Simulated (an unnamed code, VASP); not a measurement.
# CdSe in VASP and in the unnamed code

```
Cd Se
1.0
     7.61659    0.00000    0.00000
     0.00000    7.61659    0.00000
     0.00000    0.00000    7.61659
Cd Se
6 6
Direct
  0.50000 0.00000 0.75000
  0.75000 0.50000 0.00000
  0.00000 0.75000 0.50000
  0.50000 0.00000 0.25000
  0.25000 0.50000 0.00000
  0.00000 0.25000 0.50000
  0.00000 0.50000 0.75000
  0.75000 0.00000 0.50000
  0.50000 0.75000 0.00000
  0.00000 0.50000 0.25000
  0.25000 0.00000 0.50000
  0.50000 0.25000 0.00000
```

Alike in both runs: task relaxation of cell and atoms; functional PBE; k mesh 4 × 4 × 4; occupations gaussian, width 0.02 eV; no spin polarisation.

|  | VASP | unnamed code |
| --- | --- | --- |
| version | VASP 6.6.1 | unnamed code |
| potentials or method | VASP PAW PBE potentials, release 64 (Cd, Se) | scalar-relativistic, plane waves, PAW |
| plane-wave cutoff (eV) | 600 | 420 |
| valence electrons in the cell | 108 | 216 |

```csv
,VASP,unnamed code,unnamed code less VASP
"gap on the k mesh at the Fermi level, each at its own relaxed structure (eV)",0.63,0.65,+0.021
relaxed volume (Å³/atom),37.04,36.82,-0.215
relaxed length of the cell vector where the two differ most in proportion (Å),7.631,7.617,-0.0148
```

VASP's potentials hold 108 valence electrons a cell and the unnamed code's 216, so a difference there can come from the potentials and not from the codes. The unnamed code's warnings: xc potential rough in thin density.

Cost of the runs:

|  | VASP | unnamed code |
| --- | --- | --- |
| wall time | not given | 22 s |
| run on | 1 core | 4 threads |
| processor | virtual AMD Turin | Arm Neoverse V2 |
| launch command | `mpirun -np 1 vasp_std > vasp.out` | `dft run input.yaml --threads 4 --pin off --max-ram 8192MiB --backend cpu --events-out ev --progress --plain --runs-dir out` |

Each run was timed once on a host shared with other jobs, which can slow it. The unnamed code's time covers its whole relaxation, of 2 steps. The unnamed code was a development build.
